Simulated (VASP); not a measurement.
Here is a VASP 6.6.1 calculation.

File INCAR:

```
SYSTEM = WSe2
PREC = Accurate
ENCUT = 400
EDIFF = 1E-6
ISMEAR = 0
SIGMA = 0.04
LREAL = .FALSE.
LASPH = .TRUE.
NELM = 120
ALGO = Normal
ISIF = 2
LWAVE = .FALSE.
LCHARG = .FALSE.
LDIPOL = .TRUE.
IDIPOL = 3
DIPOL = 0.5 0.5 0.643
GGA = PS
IVDW = 12
NBANDS = 20
GGA_COMPAT = .FALSE.
NELMDL = -8
```

The input KPOINTS:

```
regular mesh
0
G
  12 12 1
  0 0 0
```

The input POSCAR:

```
WSe2
1.0
    3.2404418038      0.0000000000      0.0000000000
   -1.6202209019      2.8063049216      0.0000000000
    0.0000000000      0.0000000000     25.2891205147
Se W
2 1
Direct
    0.3333333333      0.6666666667      0.5762482757
    0.3333333333      0.6666666667      0.7100383435
    0.6666666667      0.3333333333      0.6436566776
```

Potentials or basis: VASP PAW PBE potentials, release 64 (Se, W_sv).

Run with:

```bash
$ cat potpaw_PBE.64/Se/POTCAR potpaw_PBE.64/W_sv/POTCAR > POTCAR
$ mpirun -np 1 vasp_std > vasp.out
```

**Question.** Predict the dispersion energy per atom.

**Answer.** -0.292 eV.

**Question.** What does it give for the band gap on the k mesh?

**Answer.** 1.61 eV (least direct gap 1.84 eV).

Forces in eV/Å, atoms in the order of the input:
```
Se   0.000  0.000  0.325
Se   0.000  0.000  0.062
W    0.000  0.000 -0.388
```

Caveat: the PAW data sets were made with another functional, which shifts forces and pressure a little; spin-orbit coupling is left out, which moves the levels of the heavy elements.

Time and hardware: the PBEsol+D3(BJ) single point behind this (3 atoms in its input) needed 3 min of wall time on one MPI rank of Intel Xeon 8259CL. The host was shared with other jobs, which can slow a run.
